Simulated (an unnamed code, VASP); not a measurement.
# AlGa2Sb3: VASP beside the unnamed code

```
CELL_PARAMETERS angstrom
4.39691 0.00000 0.00000
-2.19846 3.80784 0.00000
0.00000 0.00000 10.76795
ATOMIC_POSITIONS crystal
Al 0.33333 0.66667 0.41634
Ga 0.00000 0.00000 0.75047
Ga 0.66667 0.33333 0.08298
Sb 0.00000 0.00000 0.99999
Sb 0.33333 0.66667 0.66692
Sb 0.66667 0.33333 0.33329
```

Alike in both runs: functional PBE; k mesh 12 × 12 × 4; occupations gaussian, width 0.01 eV; no spin polarisation.

The unnamed code relaxed the structure, and its values are those at the end. VASP's run is a single point on that final structure, the one shown.

|  | VASP | unnamed code |
| --- | --- | --- |
| version | VASP 6.6.1 | unnamed code |
| potentials or method | VASP PAW PBE potentials, release 64 (Al, Ga_d, Sb) | scalar-relativistic, plane waves, PAW |
| plane-wave cutoff (eV) | 500 | 420 |
| valence electrons in the cell | 44 | 74 |

The unnamed code gave:

```
gap on the k mesh at the Fermi level (eV) : 0.06
least direct gap on the mesh (eV)         : 0.06
pressure (GPa)                            : 0.0
rms of the force components (eV/Å)        : 0.000
```

Question: What did VASP give for the same quantities?

Answer: gap on the k mesh at the Fermi level (eV): 0.06; least direct gap on the mesh (eV): 0.06; pressure (GPa): 0.1; rms of the force components (eV/Å): 0.003.

With one functional, cell and mesh, what is left measures potentials, basis and numerics. VASP's potentials hold 44 valence electrons a cell and the unnamed code's 74, so a difference there can come from the potentials and not from the codes.

Neither program's run includes spin-orbit coupling.

How long it took:

|  | VASP | unnamed code |
| --- | --- | --- |
| wall time | not given | 189 s |
| run on | 1 core | 1 thread |
| processor | virtual AMD Turin | Intel Xeon at 2.7 GHz |
| launch command | `mpirun -np 1 vasp_std > vasp.out` | `dft run input.yaml --threads 1 --pin off --max-ram 2560MiB --backend cpu --events-out ev --progress --plain --runs-dir out` |

Each run was timed once on a shared host, so it is rough. The unnamed code's time covers its whole relaxation, of 4 steps. The unnamed code was a development build. These times show the scale of the cost.
